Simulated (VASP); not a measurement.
# Sn: single point with r2SCAN+D4

Sn:

```
CELL_PARAMETERS angstrom
0.00000 3.28446 3.28446
3.28446 0.00000 3.28446
3.28446 3.28446 0.00000
ATOMIC_POSITIONS crystal
Sn 0.00000 0.00000 0.00000
Sn 0.25000 0.25000 0.25000
```

This isn't the form of Sn at room conditions, which is tetragonal (white tin).

```yaml
Program: VASP 6.6.1
Task: single point
Functional: r2SCAN
Dispersion: D4
Potentials_or_basis: VASP PAW PBE potentials, release 64 (Sn_d)
Cutoff: 550 eV
k_mesh: 4 × 4 × 4
Occupations: fermi-dirac, width 0.02 eV
Spin: no spin polarisation
Dipole_correction: no
Further_INCAR_settings: ALGO = Normal; EDIFF = 1e-06; NBANDS = 21
```

| Item | Value |
| --- | --- |
| Pressure | 0.0 GPa |
| Band gap on the k mesh | zero (filled and empty bands touch) |
| Dispersion energy per atom | -0.109 eV |

Levels at points of the mesh, in eV from the Fermi level:
```tsv
k point	band 12	band 13	band 14	band 15	band 16	band 17
(0.00, 0.00, 0.00)	-0.63	0.00	0.00	0.00	2.20	2.20
(0.50, 0.00, 0.00)	-6.46	-1.22	-1.22	0.05	3.33	3.33
(0.50, 0.50, 0.00)	-7.74	-2.57	-2.57	0.94	0.94	7.90
```

Run time: 42 s on 1 thread of Intel Xeon 8481C (shared host), peak memory 0.22 GiB.

Caveat: the k points lie up to 0.41 Å⁻¹ apart; the PAW data sets were made with another functional, which shifts forces and pressure a little; spin-orbit coupling is left out, which moves the levels of the heavy elements.
